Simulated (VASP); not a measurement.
A run of VASP 6.6.1:

File POSCAR:

```
Al3Pd
1.0
    3.9730492386      0.0000000000      0.0000000000
    0.0000000000      3.9730492386      0.0000000000
    0.0000000000      0.0000000000      3.9730492386
Pd Al
1 3
Direct
    0.0000000000      0.0000000000      0.0000000000
    0.5000000000      0.5000000000      0.0000000000
    0.5000000000      0.0000000000      0.5000000000
    0.0000000000      0.5000000000      0.5000000000
```

The input INCAR.step1:

```
PREC     = Accurate       # precision mode
ENCUT    = 550            # plane-wave cutoff, eV
ISMEAR   = -1             # smearing method
SIGMA    = 0.05           # smearing width, eV
LREAL    = False          # projectors in reciprocal space
LASPH    = True           # aspherical terms in the spheres
NELM     = 120            # most SCF steps
NBANDS   = 18             # bands
GGA      = PE             # functional
ALGO     = Normal         # electronic algorithm
EDIFF    = 1E-5           # SCF threshold, eV
LWAVE    = True           # write WAVECAR
LCHARG   = False          # write CHGCAR
GGA_COMPAT= False
```

INCAR.step2

```
PREC     = Accurate       # precision mode
ENCUT    = 550            # plane-wave cutoff, eV
EDIFF    = 1E-6           # SCF threshold, eV
ISMEAR   = -1             # smearing method
SIGMA    = 0.05           # smearing width, eV
LREAL    = False          # projectors in reciprocal space
LASPH    = True           # aspherical terms in the spheres
NELM     = 120            # most SCF steps
ALGO     = Normal         # electronic algorithm
ISIF     = 2              # what is computed and relaxed
LWAVE    = False          # write WAVECAR
LCHARG   = False          # write CHGCAR
METAGGA  = R2SCAN         # meta-GGA
LMIXTAU  = True         
NBANDS   = 18             # bands
ISTART   = 1            
GGA_COMPAT= False
```

File KPOINTS:

```
regular mesh
0
Gamma
  7 7 7
```

Potentials or basis: VASP PAW PBE potentials, release 64 (Pd, Al).

The run is started by

```console
$ cat potpaw_PBE.64/Pd/POTCAR potpaw_PBE.64/Al/POTCAR > POTCAR
$ cp INCAR.step1 INCAR
$ mpirun -np 1 vasp_std > vasp.out
$ cp INCAR.step2 INCAR
$ mpirun -np 1 vasp_std > vasp.out
```

Hardware: 1 thread of Intel(R) Xeon(R) Processor (Emerald Rapids), with other jobs on the host.

Question: Estimate the wall time of this run.

Answer: Wall time 67 s on 1 thread of Intel(R) Xeon(R) Processor (Emerald Rapids), on a shared host, peak memory 0.18 GiB. Counts: k points 20.
